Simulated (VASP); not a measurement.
Set up this calculation in VASP 6.6.1, as the native input.

| Property | Result |
| --- | --- |
| Task | single point |
| Functional | PBE |
| Potentials or basis | VASP PAW PBE potentials, release 64 (Hf_pv, S) |
| Cutoff | 500 eV |
| k mesh | 3 × 3 × 3 |
| Occupations | gaussian, width 0.2 eV |
| Spin | no spin polarisation |
| Dipole correction | no |
| Further INCAR settings | ALGO = Normal; EDIFF = 1e-06; NBANDS = 48 |

The structure of Hf7S lies in POSCAR:

```
Hf7S
1.0
    0.0000000000      4.3917347213      4.3917347213
    4.3917347213      0.0000000000      4.3917347213
    4.3917347213      4.3917347213      0.0000000000
Hf S
7 1
Direct
    0.5000000000      0.0000000000      0.0000000000
    0.0000000000      0.5000000000      0.5000000000
    0.0000000000      0.5000000000      0.0000000000
    0.5000000000      0.0000000000      0.5000000000
    0.0000000000      0.0000000000      0.5000000000
    0.5000000000      0.5000000000      0.0000000000
    0.0000000000      0.0000000000      0.0000000000
    0.5000000000      0.5000000000      0.5000000000
```

The cell was generated, and may not be a known phase.

One way to write it, as run:

INCAR

```
SYSTEM = Hf7S
PREC = Accurate ; ENCUT = 500
EDIFF = 1E-6 ; ISMEAR = 0
SIGMA = 0.2 ; LREAL = .False.
LASPH = .True. ; NELM = 120
ALGO = Normal ; ISIF = 2
LWAVE = .False. ; LCHARG = .True.
GGA = PE ; LELF = .True.
LVHAR = .True. ; NBANDS = 48
GGA_COMPAT = .False.
```

KPOINTS

```
Automatic mesh
0
Gamma
  3 3 3
  0 0 0
```

Potentials or basis: VASP PAW PBE potentials, release 64 (Hf_pv, S).

The run is started by

```bash
$ cat potpaw_PBE.64/Hf_pv/POTCAR potpaw_PBE.64/S/POTCAR > POTCAR
$ mpirun -np 1 vasp_std > vasp.out
```

Results of the run:

```json
{"Pressure": "-0.6 GPa", "Band gap on the k mesh": "zero (bands 38 and 39 overlap by 1.18 eV)"}
```

Caveat: the k points lie up to 0.41 Å⁻¹ apart, too coarse for converged energies and pressures of a metal; spin-orbit coupling is left out, which moves the levels of the heavy elements.

It took 56 s on 1 thread of Intel(R) Xeon(R) Processor (Emerald Rapids), on a shared host, peak memory 0.31 GiB.
